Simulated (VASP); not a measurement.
# Br: single point with PBE

Br:

```
Br
1.0
     0.00000    2.35526    2.35526
     2.35526    0.00000    2.35526
     2.35526    2.35526    0.00000
Br
2
Direct
  0.87500 0.87500 0.87500
  0.12500 0.12500 0.12500
```

```
Program                : VASP 6.6.1
Task                   : single point
Functional             : PBE
Potentials or basis    : VASP PAW PBE potentials, release 64 (Br)
Cutoff                 : 500 eV
k mesh                 : 14 × 14 × 14
Occupations            : fermi-dirac, width 0.05 eV
Spin                   : no spin polarisation
Dipole correction      : no
Further INCAR settings : ALGO = Normal; EDIFF = 1e-06; NBANDS = 14
```

* Pressure: 230.6 GPa
* Band gap on the k mesh: zero (bands 7 and 8 overlap by 8.86 eV)

Levels at points of the mesh, in eV from the Fermi level:
```tsv
k point	band 3	band 4	band 5	band 6	band 7	band 8	band 9	band 10	band 11	band 12
(0.00, 0.00, 0.00)	-9.36	-9.36	-9.23	-4.49	-4.49	-4.49	3.73	5.75	5.75	9.62
(0.50, 0.00, 0.00)	-10.98	-10.98	-7.83	-2.50	-2.50	3.88	7.50	7.72	8.49	8.49
(0.50, 0.50, 0.00)	-12.87	-12.87	-6.05	-6.05	4.37	4.37	8.37	8.37	9.85	9.85
```

Wall time 20 s on 1 thread of Intel(R) Xeon(R) Processor (Emerald Rapids) (shared host), peak memory 0.15 GiB.

Caveat: the cell stands under pressure.
